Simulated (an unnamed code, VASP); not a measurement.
**Hg2H3: VASP beside the unnamed code**

```xyz
5
Lattice="4.0340 0.0000 0.0000 0.0000 4.0340 0.0000 0.0000 0.0000 4.0340" Properties=species:S:1:pos:R:3 pbc="T T T"
Hg    0.0000    0.0000    0.0000
Hg    2.0170    2.0170    2.0170
H     0.0000    2.0170    2.0170
H     2.0170    0.0000    2.0170
H     2.0170    2.0170    0.0000
```

Alike in both runs: functional PBE; k mesh 10 × 10 × 10; occupations gaussian, width 0.1 eV; no spin polarisation.

The unnamed code relaxed the structure, and its values are those at the end. VASP's run is a single point on that final structure, the one shown.

|  | VASP | unnamed code |
| --- | --- | --- |
| version | VASP 6.6.1 | unnamed code |
| potentials or method | VASP PAW PBE potentials, release 64 (Hg, H) | scalar-relativistic, plane waves, PAW |
| plane-wave cutoff (eV) | 520 | 420 |
| valence electrons in the cell | 27 | 43 |

```tsv
	VASP	unnamed code	unnamed code less VASP
gap on the k mesh at the Fermi level (eV)	none	none	-
pressure (GPa)	0.2	0.0	-0.17
```

A gap of «none» marks a metal or a gap that the smearing closes. The functional is the same, so the differences come from potentials, cutoffs and numerics. VASP's potentials hold 27 valence electrons a cell and the unnamed code's 43, so a difference there can come from the potentials and not from the codes.

Neither program's run includes spin-orbit coupling.

Run times:

|  | VASP | unnamed code |
| --- | --- | --- |
| wall time | not given | 13 s |
| run on | 1 core | 1 thread |
| processor | Intel Xeon Platinum 8488C (Sapphire Rapids) | AMD EPYC 7R13 (Zen 3) |
| launch command | `mpirun -np 1 vasp_std > vasp.out` | `dft run input.yaml --threads 1 --pin off --max-ram 2048MiB --backend cpu --events-out ev --progress --plain --runs-dir out` |

Each run was timed once on a host shared with other jobs, which can slow it. The unnamed code's time covers its whole relaxation, of 4 steps. The unnamed code was a development build. These times show the scale of the cost.
